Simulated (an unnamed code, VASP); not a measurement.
## SiGe in VASP and in the unnamed code

```
Si Ge
1.0
     3.92056    0.00000    0.00000
    -1.96028    3.39531    0.00000
     0.00000    0.00000   18.67644
Si Ge
2 2
Direct
  0.33333 0.66667 0.27244
  0.50000 0.00000 0.53417
  0.66667 0.33333 0.24095
  0.83333 0.66667 0.50268
```

Alike in both runs: task single point; functional PBE; dispersion D3(BJ); k mesh 9 × 9 × 1; occupations gaussian, width 0.1 eV; no spin polarisation.

```csv
,VASP,unnamed code
version,VASP 6.6.1,unnamed code
potentials or method,"VASP PAW PBE potentials, release 64 (Si, Ge_d), cutoff 410 eV","scalar-relativistic, plane waves, PAW"
valence electrons in the cell,36,36
```

The unnamed code gave:

```
gap on the k mesh at the Fermi level (eV) : 0.31
least direct gap on the mesh (eV)         : 0.31
rms of the force components (eV/Å)        : 0.044
```

Task: Which values does VASP return?

Result: gap on the k mesh at the Fermi level (eV): 0.31; least direct gap on the mesh (eV): 0.31; rms of the force components (eV/Å): 0.041.

How long it took:

|  | VASP | unnamed code |
| --- | --- | --- |
| wall time | not given | 11 s |
| run on | 1 core | 1 thread |
| processor | Intel Xeon Platinum 8488C (Sapphire Rapids) | Arm Neoverse V1 |
| launch command | `mpirun -np 1 vasp_std > vasp.out` | `dft run input.yaml --threads 1 --pin off --max-ram 3072MiB --backend cpu --events-out ev --progress --plain --runs-dir out` |

Each time is that of a single run on a host shared with other jobs, which can slow it. A time includes anything else that the run computed. The unnamed code was a development build. These times show the scale of the cost.
